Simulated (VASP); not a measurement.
**Dy2H: single point with PBE**

Crystal: Dy2H.

```xyz
3
Lattice="3.6056 0.0000 0.0000 -1.8028 3.1225 0.0000 0.0000 0.0000 5.5631" Properties=species:S:1:pos:R:3 pbc="T T T"
Dy    0.0000    2.0817    1.3511
Dy    1.8028    1.0408    4.2121
H     0.0000    0.0000    0.0000
```

The cell was generated, and may not be a known phase.

```json
{
  "Program": "VASP 6.6.1",
  "Task": "single point",
  "Functional": "PBE",
  "Potentials or basis": "VASP PAW PBE potentials, release 64 (Dy_3, H), 4f in core",
  "Cutoff": "500 eV",
  "k mesh": "7 × 7 × 4",
  "Occupations": "gaussian, width 0.2 eV",
  "Spin": "no spin polarisation",
  "Dipole correction": "no",
  "Further INCAR settings": "ALGO = Normal; EDIFF = 1e-06; NBANDS = 16"
}
```

```
Pressure               : 0.9 GPa
Largest force          : 0.034 eV/Å
Band gap on the k mesh : zero (an odd number of electrons rules out a gap without spin polarisation)
```

Forces on the atoms (eV/Å):
```
Dy   0.000  0.000  0.034
Dy   0.000  0.000 -0.034
H    0.000  0.000  0.000
```

Stress tensor (GPa, compression positive):
```
0.97 0.00 0.00
0.00 0.97 0.00
0.00 0.00 0.66
```

Levels at points of the mesh, in eV from the Fermi level:
| k point | band 6 | band 7 | band 8 | band 9 | band 10 | band 11 | band 12 | band 13 |
| --- | --- | --- | --- | --- | --- | --- | --- | --- |
| (0.00, 0.00, 0.00) | -22.90 | -6.92 | -2.35 | -1.07 | 1.52 | 1.52 | 2.26 | 2.39 |
| (0.00, 0.00, 0.50) | -23.00 | -6.27 | -3.54 | 0.67 | 0.70 | 1.34 | 1.34 | 1.60 |

Run time: 45 s on 1 thread of Intel Xeon 8259CL, on a shared host, peak memory 0.19 GiB.

Caveat: spin-orbit coupling is left out, which moves the levels of the heavy elements; the 4f electrons are frozen in the core, so they carry no moment and show no levels. Spin polarisation is off, so any magnetic state and its effect on volume and gap are missing.
